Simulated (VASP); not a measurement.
Set up this calculation in VASP 6.6.1, as the native input.

| Item | Value |
| --- | --- |
| Task | single point |
| Functional | PBE |
| Potentials or basis | VASP PAW PBE potentials, release 64 (Ti_sv) |
| Cutoff | 520 eV |
| k mesh | 4 × 4 × 8 |
| Occupations | gaussian, width 0.1 eV |
| Spin | no spin polarisation |
| Dipole correction | no |
| Further INCAR settings | ALGO = Normal; EDIFF = 1e-07; NBANDS = 12 |

The structure of Ti lies in POSCAR:

```
Ti
1.0
    2.4461210500     -3.3788533100      0.0000000000
    2.4461210500      3.3788533100      0.0000000000
    0.0000000000      0.0000000000      2.2891414700
Ti
1
Direct
    0.0000000000      0.0000000000      0.0000000000
```

The cell was generated, and may not be a known phase.

One way to write it, as run:

INCAR

```
SYSTEM = Ti
PREC     = Accurate       ! precision mode
ENCUT    = 520            ! plane-wave cutoff, eV
EDIFF    = 1E-7           ! SCF threshold, eV
ISMEAR   = 0              ! smearing method
SIGMA    = 0.1            ! smearing width, eV
LREAL    = .False.        ! projectors in reciprocal space
LASPH    = .True.         ! aspherical terms in the spheres
NELM     = 60             ! most SCF steps
ALGO     = Normal         ! electronic algorithm
ISIF     = 2              ! what is computed and relaxed
LWAVE    = .False.        ! write WAVECAR
LCHARG   = .False.        ! write CHGCAR
GGA      = PE             ! functional
NBANDS   = 12             ! bands
```

KPOINTS

```
Automatic mesh
0
Gamma
  4 4 8
  0 0 0
```

Potentials or basis: VASP PAW PBE potentials, release 64 (Ti_sv).

Run with:

```sh
$ cat potpaw_PBE.64/Ti_sv/POTCAR > POTCAR
$ mpirun -np 1 vasp_std > vasp.out
```

It gave:

| Item | Value |
| --- | --- |
| Pressure | -8.0 GPa |
| Band gap on the k mesh | zero (bands 6 and 7 overlap by 1.09 eV) |

Caveat: the k points lie up to 0.40 Å⁻¹ apart, too coarse for converged energies and pressures of a metal.

Run time: 6.5 s on 1 thread of AMD EPYC 9R45 96-Core Processor (Zen 5) (shared host), peak memory 0.12 GiB.
